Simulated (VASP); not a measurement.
Input of a VASP 6.6.1 run:

INCAR

```
SYSTEM = CuO
AGGAC = 1.0
AGGAX = 1.0
ALDAC = 0.0
ALDAX = 1.0
ALGO = Normal
EDIFF = 1E-6
ENCUT = 820
GGA = B5
GGA_COMPAT = .FALSE.
ISIF = 2
ISMEAR = -1
LASPH = .TRUE.
LCHARG = .TRUE.
LELF = .TRUE.
LREAL = .FALSE.
LVHAR = .TRUE.
LWAVE = .FALSE.
NBANDS = 33
NELM = 120
PREC = Accurate
SIGMA = 0.05
```

File KPOINTS:

```
k-points
0
G
  10 10 5
  0 0 0
```

The input POSCAR:

```
CuO
1.0
    2.3726673498     -1.7338196878      0.0000000000
    2.3726673498      1.7338196878      0.0000000000
   -0.8612132810      0.0000000000      5.1244279405
Cu O
2 2
Direct
    0.5000000000      0.0000000000      0.5000000000
    0.0000000000      0.5000000000      0.0000000000
    0.4184000000      0.5816000000      0.7500000000
    0.5816000000      0.4184000000      0.2500000000
```

Potentials or basis: VASP PAW PBE potentials, release 64 (Cu_sv_GW, O).

Command:

```console
$ cat potpaw_PBE.64/Cu_sv_GW/POTCAR potpaw_PBE.64/O/POTCAR > POTCAR
$ mpirun -np 1 vasp_std > vasp.out
```

Task: What does it give for the pressure?

Result: 4.6 GPa.

Task: Predict the band gap on the k mesh.

Result: Zero (bands 25 and 26 overlap by 0.59 eV).

Stress tensor (GPa, compression positive):
```
 4.05  0.00 -0.44
 0.00  6.73  0.00
-0.44  0.00  3.16
```

Caveat: the cell stands under pressure; the PAW data sets were made with another functional, which shifts forces and pressure a little; semilocal functionals often make such compounds metallic where correlation or magnetic order opens a gap, which also shifts bond lengths. With open d or f shells a metallic result of BLYP can be an artefact of self-interaction; +U or a hybrid may open a gap.

Cost: the BLYP single point behind this (4 atoms in its input) took 6.4 min of wall time on one MPI rank of Intel Xeon Platinum 8259CL (Skylake/Cascade Lake). The host was shared with other jobs.
